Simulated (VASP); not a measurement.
Input of a VASP 6.6.1 run:

Contents of INCAR:

```
  ALGO = Normal
  EDIFF = 1E-6
  ENCUT = 500
  GGA = PS
  GGA_COMPAT = F
  ISIF = 2
  ISMEAR = 0
  LASPH = T
  LCHARG = F
  LREAL = F
  LWAVE = F
  NBANDS = 11
  NELM = 120
  PREC = Accurate
  SIGMA = 0.15
```

KPOINTS

```
k-points
0
Gamma
  14 14 14
```

The input POSCAR:

```
Sr
1.0
   -2.4250000000      2.4250000000      2.3280000000
    2.4250000000     -2.4250000000      2.3280000000
    2.4250000000      2.4250000000     -2.3280000000
Sr
1
Direct
    0.0000000000      0.0000000000      0.0000000000
```

Potentials or basis: VASP PAW PBE potentials, release 64 (Sr_sv).

The run is started by

```console
$ cat potpaw_PBE.64/Sr_sv/POTCAR > POTCAR
$ mpirun -np 1 vasp_std > vasp.out
```

What does it give for the band gap on the k mesh?

Zero (bands 5 and 6 overlap by 0.34 eV).

Predict the pressure.

-0.7 GPa.

Stress tensor (GPa, compression positive):
```
-0.79  0.00  0.00
 0.00 -0.79  0.00
 0.00  0.00 -0.66
```

Caveat: the cell differs from its parent crystal (strain +0.000 along x and y, -0.040 along z); the PAW data sets were made with another functional, which shifts forces and pressure a little.

Timing: the PBEsol single point behind this took 84 s of wall time on one MPI rank of Intel Xeon (Emerald Rapids). The host was shared with other jobs.
